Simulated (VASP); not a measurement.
# Sc in VASP: single point with PBEsol+D3(BJ)

Aim: the single point of Sc with PBEsol+D3(BJ).

Program: VASP 6.6.1. These are calculated values, not measurements. Logs are shortened: lines on timing, memory, paths and dates and some standing lists are left out, and cuts for length are marked.

## 1. The cell of the first run

The cell holds a slab with vacuum, 4 atoms: a = 3.117 Å, b = 3.117 Å, c = 27.532 Å, α = 90.00°, β = 90.00°, γ = 120.00°.

## 2. Single point, PBEsol+D3(BJ)

Input file INCAR:

```
SYSTEM = Sc
PREC = Accurate
ENCUT = 400
EDIFF = 1E-6
ISMEAR = 1
SIGMA = 0.1
LREAL = .FALSE.
LASPH = .TRUE.
NELM = 120
ALGO = Normal
ISIF = 2
LWAVE = .FALSE.
LCHARG = .FALSE.
LDIPOL = .TRUE.
IDIPOL = 3
DIPOL = 0.5 0.5 0.393
GGA = PS
IVDW = 12
NBANDS = 30
GGA_COMPAT = .FALSE.
NELMDL = -8
```

Input file KPOINTS:

```
Automatic mesh
0
G
  12 12 1
  0 0 0
```

Input file POSCAR:

```
Sc
1.0
    3.1168847833      0.0000000000      0.0000000000
   -1.5584423917      2.6993014030      0.0000000000
    0.0000000000      0.0000000000     27.5315292639
Sc
4
Direct
    0.6666666667      0.3333333333      0.2541426279
    0.3333333333      0.6666666667      0.3464233919
    0.6666666667      0.3333333333      0.4402431550
    0.3333333333      0.6666666667      0.5325248407
```

Potentials or basis: VASP PAW PBE potentials, release 64 (Sc_sv).

Launch:

```
$ cat potpaw_PBE.64/Sc_sv/POTCAR > POTCAR
$ mpirun -np 1 vasp_std > vasp.out
```

OUTCAR:

```text
SYSTEM = Sc
   PREC = Accurate
   ENCUT = 400
   EDIFF = 1E-6
   ISMEAR = 1
   LREAL = .FALSE.
   LASPH = .TRUE.
   NELM = 120
   ISIF = 2
   GGA = PS
   IVDW = 12
   NELMDL = -8
 IVDW          = 12

 ion  position               nearest neighbor table
   1  0.667  0.333  0.254-   2 3.11   2 3.11   2 3.11
   2  0.333  0.667  0.346-   1 3.11   1 3.11   1 3.11   3 3.15   3 3.15   3 3.15
   3  0.667  0.333  0.440-   4 3.11   4 3.11   4 3.11   2 3.15   2 3.15   2 3.15
   4  0.333  0.667  0.533-   3 3.11   3 3.11   3 3.11

  LATTYP: Found a hexagonal cell.
 ALAT       =     3.1168847833
 C/A-ratio  =     8.8330275830

  Lattice vectors:

 A1 = (   3.1168847833,   0.0000000000,   0.0000000000)
 A2 = (  -1.5584423917,   2.6993014030,   0.0000000000)
 A3 = (   0.0000000000,   0.0000000000,  27.5315292639)

Analysis of symmetry for initial positions (statically):
=====================================================================
 Subroutine PRICEL returns:
 Original cell was already a primitive cell.

 Routine SETGRP: Setting up the symmetry group for a
 hexagonal supercell.

 Subroutine GETGRP returns: Found 12 space group operations
 (whereof  6 operations were pure point group operations)
 out of a pool of 24 trial point group operations.

The static configuration has the point symmetry C_3v.
 The point group associated with its full space group is D_3d.

Analysis of symmetry for dynamics (positions and initial velocities):
=====================================================================
 Subroutine PRICEL returns:
 Original cell was already a primitive cell.

 Routine SETGRP: Setting up the symmetry group for a
 hexagonal supercell.

 Subroutine GETGRP returns: Found 12 space group operations
 (whereof  6 operations were pure point group operations)
 out of a pool of 24 trial point group operations.

The dynamic configuration has the point symmetry C_3v.
 The point group associated with its full space group is D_3d.

 Subroutine INISYM returns: Found 12 space group operations
 (whereof  6 operations are pure point group operations),
 and found     1 'primitive' translations

----------------------------------------------------------------------------------------

                                     Primitive cell

  volume of cell :     231.6341

  direct lattice vectors                    reciprocal lattice vectors
     3.116884783  0.000000000  0.000000000     0.320833162  0.185233112  0.000000000
    -1.558442392  2.699301403  0.000000000     0.000000000  0.370466225  0.000000000
     0.000000000  0.000000000 27.531529264     0.000000000  0.000000000  0.036321993

  length of vectors
     3.116884783  3.116884783 27.531529264     0.370466225  0.370466225  0.036321993

  position of ions in fractional coordinates (direct lattice)
     0.666666667  0.333333333  0.254142628
     0.333333333  0.666666667  0.346423392
     0.666666667  0.333333333  0.440243155
     0.333333333  0.666666667  0.532524841

  ion indices of the primitive-cell ions
   primitive index   ion index
                 1           1
                 2           2
                 3           3
                 4           4

----------------------------------------------------------------------------------------

 KPOINTS: Automatic mesh

Automatic generation of k-mesh.
 Grid dimensions read from file:
 generate k-points for:   12   12    1

 Generating k-lattice:

  Cartesian coordinates                     Fractional coordinates (reciprocal lattice)
     0.026736097  0.015436093  0.000000000     0.083333333  0.000000000  0.000000000
     0.000000000  0.030872185  0.000000000     0.000000000  0.083333333  0.000000000
     0.000000000  0.000000000  0.036321993     0.000000000  0.000000000  1.000000000

  Length of vectors
     0.030872185  0.030872185  0.036321993

  Shift w.r.t. Gamma in fractional coordinates (k-lattice)
     0.000000000  0.000000000  0.000000000

 Subroutine IBZKPT returns following result:
 ===========================================

 Found     19 irreducible k-points:

 Following reciprocal coordinates:
            Coordinates               Weight
  0.000000  0.000000  0.000000      1.000000
  0.083333  0.000000  0.000000      6.000000
  0.166667  0.000000  0.000000      6.000000
  0.250000  0.000000  0.000000      6.000000
  0.333333  0.000000  0.000000      6.000000
  0.416667  0.000000  0.000000      6.000000
[... 11 lines left out ...]
  0.333333  0.250000  0.000000     12.000000
  0.333333  0.333333  0.000000      2.000000
   k-points           NKPTS =     19   k-points in BZ     NKDIM =     19   number of bands    NBANDS=     30
   number of dos      NEDOS =    301   number of ions     NIONS =      4
   total plane-waves  NPLWV =  72000
   dimension x,y,z NGX =    20 NGY =   20 NGZ =  180
   dimension x,y,z NGXF=    40 NGYF=   40 NGZF=  360
   ions per type =               4
   NGX,Y,Z   is equivalent  to a cutoff of  10.67, 10.67, 10.87 a.u.
   NGXF,Y,Z  is equivalent  to a cutoff of  21.33, 21.33, 21.74 a.u.
 SYSTEM =  Sc
   PREC   = accura    normal or accurate (medium, high low for compatibility)
   ISTART =      0    job   : 0-new  1-cont  2-samecut
   ICHARG =      2    charge: 1-file 2-atom 10-const
   ISPIN  =      1    spin polarized calculation?
   LNONCOLLINEAR =      F non collinear calculations
   LSORBIT =      F    spin-orbit coupling
   LASPH  =      T    aspherical Exc in radial PAW
   ENCUT  =  400.0 eV  29.40 Ry    5.42 a.u.   5.08  5.08 44.90*2*pi/ulx,y,z
   NELM   =    120;   NELMIN=  2; NELMDL= -8     # of ELM steps
   EDIFF  = 0.1E-05   stopping-criterion for ELM
   LREAL  =      F    real-space projection
   EDIFFG = 0.1E-04   stopping-criterion for IOM
   NSW    =      0    number of steps for IOM
   IBRION =     -1    ionic relax: 0-MD 1-quasi-New 2-CG
   NFREE  =      0    steps in history (QN), initial steepest desc. (CG)
   ISIF   =      2    stress and relaxation
   ISYM   =      2    0-nonsym 1-usesym 2-fastsym
   POTIM  = 0.5000    time-step for ionic-motion
   TEBEG  =    0.0;   TEEND  =   0.0 temperature during run
   PSTRESS=    0.0 pullay stress
   NELECT =      44.0000    total number of electrons
   NUPDOWN=      -1.0000    fix difference up-down
   EMIN   =  10.00;   EMAX   =-10.00  energy-range for DOS
   EFERMI =   0.00;   METHOD = LEGACY
   ISMEAR =     1;   SIGMA  =   0.10  broadening in eV -4-tet -1-fermi 0-gaus
   EFERMI_NEDOS =   21; number of points for ismear=-14 and -15
   IALGO  =     38    algorithm
   IMIX   =      4    mixing-type and parameters
     AMIX     =   0.40;   BMIX     =  1.00
     AMIX_MAG =   1.60;   BMIX_MAG =  1.00
  volume/ion in A,a.u.               =      57.91       390.79
  Fermi-wavevector in a.u.,A,eV,Ry     =   0.941076  1.778377 12.049658  0.885625
  Thomas-Fermi vector in A             =   2.068552
   LORBIT       =      0    0 simple, 1 ext, 2 COOP (PROOUT), +10 PAW based schemes
   GGA     = PS    functional components
   LHFCALC =     F    Hartree Fock is set to
   AEXX    =    0.0000 exact exchange contribution
   IVDW    =    12    specifies the selected vdW correction
   LEPSILON=     F    determine dielectric tensor
   LRPA    =     F    only Hartree local field effects (RPA)
 non-spin polarized calculation
 Methfessel and Paxton  Order N= 1 SIGMA  =   0.10
  energy-cutoff  :      400.00
  volume of cell :      231.63
 maximum number of plane-waves:      4239
   NGX = 11   NGY = 11   NGZ = 89

 dipolmoment           0.000000      0.000000     -0.000182 electrons x Angstroem

 number of electron      43.9999983 magnetization

 dipolmoment           0.000000      0.000000      0.000196 electrons x Angstroem

 Free energy of the ion-electron system (eV)
  ---------------------------------------------------
  ext. energy  EPLUGINS =         0.00000000
  ---------------------------------------------------
  free energy    TOTEN  =       -24.70201221 eV

  energy without entropy =      -24.69566380  energy(sigma->0) =      -24.69989607

 E-fermi :  -0.5601     XC(G=0):  -4.6446

 val. band max:       -0.5610390463   @ k =   0.3333   0.0833   0.0000
 cond. band min:      -0.5479740667   @ k =   0.0000   0.0000   0.0000
 fundamental gap:      0.0130649796
 Fermi energy:        -0.5600916565

 k-point     1 :       0.0000    0.0000    0.0000
  band No.  band energies     occupation
      1     -49.8168      2.00000
      2     -49.8126      2.00000
      3     -49.3195      2.00000
      4     -49.2707      2.00000
      5     -28.6593      2.00000
      6     -28.6389      2.00000
[... 22 lines left out ...]
     29       1.0722     -0.00000
     30       1.2831     -0.00000

 k-point     2 :       0.0833    0.0000    0.0000
  band No.  band energies     occupation
      1     -49.8120      2.00000
      2     -49.8077      2.00000
      3     -49.3140      2.00000
      4     -49.2667      2.00000
      5     -28.6515      2.00000
      6     -28.6331      2.00000
[... 22 lines left out ...]
     29       1.1683     -0.00000
     30       1.1985     -0.00000

 k-point     3 :       0.1667    0.0000    0.0000
  band No.  band energies     occupation
      1     -49.7987      2.00000
      2     -49.7945      2.00000
      3     -49.2989      2.00000
      4     -49.2559      2.00000
      5     -28.6305      2.00000
      6     -28.6177      2.00000
[... 22 lines left out ...]
     29       1.3554     -0.00000
     30       1.4601      0.00000

 k-point     4 :       0.2500    0.0000    0.0000
  band No.  band energies     occupation
      1     -49.7805      2.00000
      2     -49.7763      2.00000
      3     -49.2778      2.00000
      4     -49.2415      2.00000
      5     -28.6044      2.00000
      6     -28.5981      2.00000
[... 451 lines left out ...]
     29       0.8853     -0.00000
     30       1.4568      0.00000

 k-point    18 :       0.3333    0.2500    0.0000
  band No.  band energies     occupation
      1     -49.7372      2.00000
      2     -49.7330      2.00000
      3     -49.2216      2.00000
      4     -49.2130      2.00000
      5     -28.6852      2.00000
      6     -28.6809      2.00000
[... 22 lines left out ...]
     29       0.5821     -0.00000
     30       1.6328      0.00000

 k-point    19 :       0.3333    0.3333    0.0000
  band No.  band energies     occupation
      1     -49.7348      2.00000
      2     -49.7305      2.00000
      3     -49.2160      2.00000
      4     -49.2139      2.00000
      5     -28.6304      2.00000
      6     -28.6262      2.00000
[... 22 lines left out ...]
     29       0.3418     -0.00000
     30       1.7169      0.00000

------------------------ aborting loop because EDIFF is reached ----------------------------------------

 vacuum level on the upper side and lower side of the slab       (xc-potential included)        -0.166        -0.168

 Edisp (eV)   -1.32588

 E8    (eV) :    -0.9622

  FORCE on cell =-STRESS in cart. coord.  units (eV):
  Direction    XX          YY          ZZ          XY          YZ          ZX
  --------------------------------------------------------------------------------------
  -------------------------------------------------------------------------------------
  Total       1.54011     1.54011    -0.03980    -0.00000    -0.00000     0.00000
  in kB      10.65272    10.65272    -0.27526    -0.00000    -0.00000     0.00000
  external pressure =        7.01 kB  Pullay stress =        0.00 kB

 VOLUME and BASIS-vectors are now :
 -----------------------------------------------------------------------------
  energy-cutoff  :      400.00
  volume of cell :      231.63
      direct lattice vectors                 reciprocal lattice vectors
     3.116884783  0.000000000  0.000000000     0.320833162  0.185233112  0.000000000
    -1.558442392  2.699301403  0.000000000     0.000000000  0.370466225  0.000000000
     0.000000000  0.000000000 27.531529264     0.000000000  0.000000000  0.036321993

 POSITION                                       TOTAL-FORCE (eV/Angst)
 -----------------------------------------------------------------------------------
      1.55844      0.89977      6.99694        -0.000000     -0.000000     -0.005398
     -0.00000      1.79953      9.53757         0.000000      0.000000     -0.000666
      1.55844      0.89977     12.12057        -0.000000     -0.000000      0.000666
     -0.00000      1.79953     14.66122         0.000000      0.000000      0.005398
 -----------------------------------------------------------------------------------
    total drift:                               -0.000000     -0.000000      0.045859

  FREE ENERGIE OF THE ION-ELECTRON SYSTEM (eV)
  ---------------------------------------------------
  free  energy   TOTEN  =       -26.0278932801 eV

  energy  without entropy=      -26.0215448785  energy(sigma->0) =      -26.02577715

 vacuum level on the upper side and lower side of the slab         3.052         3.050
```

Wall time 4.5 min (1 thread of Intel Xeon 8481C, shared host); peak memory 0.29 GiB.

Results:

```
Free energy                : -26.0279 eV
Largest force              : 0.005 eV/Å
Band gap on the k mesh     : zero (bands 22 and 23 overlap by 0.16 eV)
Dispersion energy per atom : -0.331 eV
```

Forces on the atoms (eV/Å):
```
Sc   0.000  0.000 -0.005
Sc   0.000  0.000 -0.001
Sc   0.000  0.000  0.001
Sc   0.000  0.000  0.005
```

Caveat: the PAW data sets were made with another functional, which shifts forces and pressure a little.
